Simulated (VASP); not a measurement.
# MgSe (P6_3mc) in VASP: notebook, part 3 of 3

VASP 6.6.1. Earlier steps stand in the parts before.

## 5. Electric field gradients, PBEsol (equal xx and yy strain of +3 %)

Contents of INCAR:

```
SYSTEM = MgSe
PREC = Accurate ; ENCUT = 520
EDIFF = 1E-8 ; ISMEAR = -1
SIGMA = 0.01 ; LREAL = .FALSE.
LASPH = .TRUE. ; NELM = 120
ALGO = Normal ; ISIF = 2
LWAVE = .FALSE. ; LCHARG = .FALSE.
GGA = PS ; LEFG = .TRUE.
NBANDS = 16 ; GGA_COMPAT = .FALSE.
```

Contents of KPOINTS:

```
Automatic mesh
0
G
  7 7 4
  0 0 0
```

Contents of POSCAR:

```
MgSe
1.0
    4.3481112297      0.0000000000      0.0000000000
   -2.1740556149      3.7655747834      0.0000000000
    0.0000000000      0.0000000000      6.8167178300
Mg Se
2 2
Direct
    0.6666666667      0.3333333333      0.4983122400
    0.3333333333      0.6666666667      0.9983122400
    0.6666666667      0.3333333333      0.8766877600
    0.3333333333      0.6666666667      0.3766877600
```

Potentials or basis: VASP PAW PBE potentials, release 64 (Mg, Se).

Launch:

```
> cat potpaw_PBE.64/Mg/POTCAR potpaw_PBE.64/Se/POTCAR > POTCAR
> mpirun -np 1 vasp_std > vasp.out
```

OUTCAR:

```text
SYSTEM = MgSe
   PREC = Accurate
   ENCUT = 520
   EDIFF = 1E-8
   ISMEAR = -1
   LREAL = .FALSE.
   LASPH = .TRUE.
   NELM = 120
   ISIF = 2
   GGA = PS

 ion  position               nearest neighbor table
   1  0.667  0.333  0.498-   3 2.58   4 2.64   4 2.64   4 2.64
   2  0.333  0.667  0.998-   4 2.58   3 2.64   3 2.64   3 2.64
   3  0.667  0.333  0.877-   1 2.58   2 2.64   2 2.64   2 2.64
   4  0.333  0.667  0.377-   2 2.58   1 2.64   1 2.64   1 2.64

  LATTYP: Found a hexagonal cell.
 ALAT       =     4.3481112297
 C/A-ratio  =     1.5677422839

  Lattice vectors:

 A1 = (   4.3481112297,   0.0000000000,   0.0000000000)
 A2 = (  -2.1740556149,   3.7655747834,   0.0000000000)
 A3 = (   0.0000000000,   0.0000000000,   6.8167178300)

Analysis of symmetry for initial positions (statically):
=====================================================================
 Subroutine PRICEL returns:
 Original cell was already a primitive cell.

 Routine SETGRP: Setting up the symmetry group for a
 hexagonal supercell.

 Subroutine GETGRP returns: Found 12 space group operations
[... 653 lines left out ...]
      2.17406      1.25519      3.39685         0.000000     -0.000000     -0.171254
     -0.00000      2.51038      6.80521         0.000000     -0.000000     -0.171254
      2.17406      1.25519      5.97613         0.000000     -0.000000      0.171254
     -0.00000      2.51038      2.56777        -0.000000      0.000000      0.171254
 -----------------------------------------------------------------------------------
    total drift:                               -0.000000     -0.000000     -0.000011

  FREE ENERGIE OF THE ION-ELECTRON SYSTEM (eV)
  ---------------------------------------------------
  free  energy   TOTEN  =       -15.9587267155 eV

  energy  without entropy=      -15.9587267155  energy(sigma->0) =      -15.95872672

 Electric field gradients (V/A^2)
---------------------------------------------------------------------
 ion       V_xx      V_yy      V_zz      V_xy      V_xz      V_yz
---------------------------------------------------------------------
   1       1.117     1.117    -2.233     0.000     0.000    -0.000
   2       1.117     1.117    -2.233     0.000    -0.000     0.000
   3       6.789     6.788   -13.577    -0.000     0.000    -0.000
   4       6.789     6.788   -13.577    -0.000    -0.000     0.000
---------------------------------------------------------------------

 Electric field gradients after diagonalization (V/A^2)
 (convention: |V_zz| > |V_xx| > |V_yy|)
----------------------------------------------------------------------
 ion       V_xx      V_yy      V_zz     asymmetry (V_yy - V_xx)/ V_zz
----------------------------------------------------------------------
   1       1.117     1.117    -2.233       0.000
   2       1.117     1.117    -2.233       0.000
   3       6.789     6.788   -13.577       0.000
   4       6.789     6.788   -13.577       0.000
----------------------------------------------------------------------

           NMR quadrupolar parameters

 Cq : quadrupolar parameter    Cq=e*Q*V_zz/h
 eta: asymmetry parameters     (V_yy - V_xx)/ V_zz
 Q  : nuclear electric quadrupole moment in mb (millibarn)
----------------------------------------------------------------------
 ion       Cq(MHz)       eta       Q (mb)
----------------------------------------------------------------------
   1      -0.005       0.000       1.000
   2      -0.005       0.000       1.000
   3      -0.033       0.000       1.000
   4      -0.033       0.000       1.000
----------------------------------------------------------------------
```

Wall time 48 s (1 thread of Intel Xeon 6975P-C, shared host); peak memory 0.24 GiB.

Results:

* Free energy: -15.9587 eV
* Pressure: -2.7 GPa
* Largest force: 0.171 eV/Å
* Band gap on the k mesh: 2.23 eV, direct

Forces in eV/Å, atoms in the order of the input:
```
Mg   0.000  0.000 -0.171
Mg   0.000  0.000 -0.171
Se   0.000  0.000  0.171
Se   0.000  0.000  0.171
```

Stress tensor (GPa, compression positive):
```
-3.35  0.00  0.00
 0.00 -3.35  0.00
 0.00  0.00 -1.32
```

Levels at points of the mesh, in eV from the valence-band top:
| k point | band 5 | band 6 | band 7 | band 8 | band 9 | band 10 | band 11 | band 12 |
| --- | --- | --- | --- | --- | --- | --- | --- | --- |
| (0.00, 0.00, 0.00) | -0.59 | -0.12 | -0.12 | 0.00 | 2.23 | 3.49 | 6.46 | 6.46 |
| (0.00, 0.00, 0.50) | -0.36 | -0.36 | -0.36 | -0.36 | 3.75 | 3.75 | 6.65 | 6.65 |

Electric field gradients, principal values (V/Å²):
| atom | least | middle | greatest (by size) |
| --- | --- | --- | --- |
| 1 Mg | 1.117 | 1.117 | -2.233 |
| 2 Mg | 1.117 | 1.117 | -2.233 |
| 3 Se | 6.788 | 6.789 | -13.577 |
| 4 Se | 6.788 | 6.789 | -13.577 |

Caveat: the cell differs from its parent crystal (equal xx and yy strain of +3 %); without QUAD_EFG the Cq values of the log hold for a quadrupole moment of 1 mb, not for the nuclei; the PAW data sets were made with another functional, which shifts forces and pressure a little.

## 6. Overview

```csv
cell,gap on the mesh (eV),pressure (GPa),largest force (eV/Å)
"a = 4.137, b = 4.137, c = 6.817 Å, angles 90.0, 90.0, 120.0°, 4 atoms",2.73,1.8,0.14
"a = 4.264, b = 4.264, c = 6.817 Å, angles 90.0, 90.0, 120.0°, 4 atoms",2.42,-1.2,0.07
"a = 4.348, b = 4.348, c = 6.817 Å, angles 90.0, 90.0, 120.0°, 4 atoms",2.23,-2.7,0.17
```

Alike in all rows: task electric field gradients; level PBEsol; potentials or basis VASP PAW PBE potentials, release 64 (Mg, Se); no spin polarisation; k mesh 7 × 7 × 4; cutoff (eV) 520; smearing fermi-dirac 0.01 eV.

Caveats: the PAW data sets were made with another functional, which shifts forces and pressure a little.

Absolute energies hang on the potentials; compare differences alone.
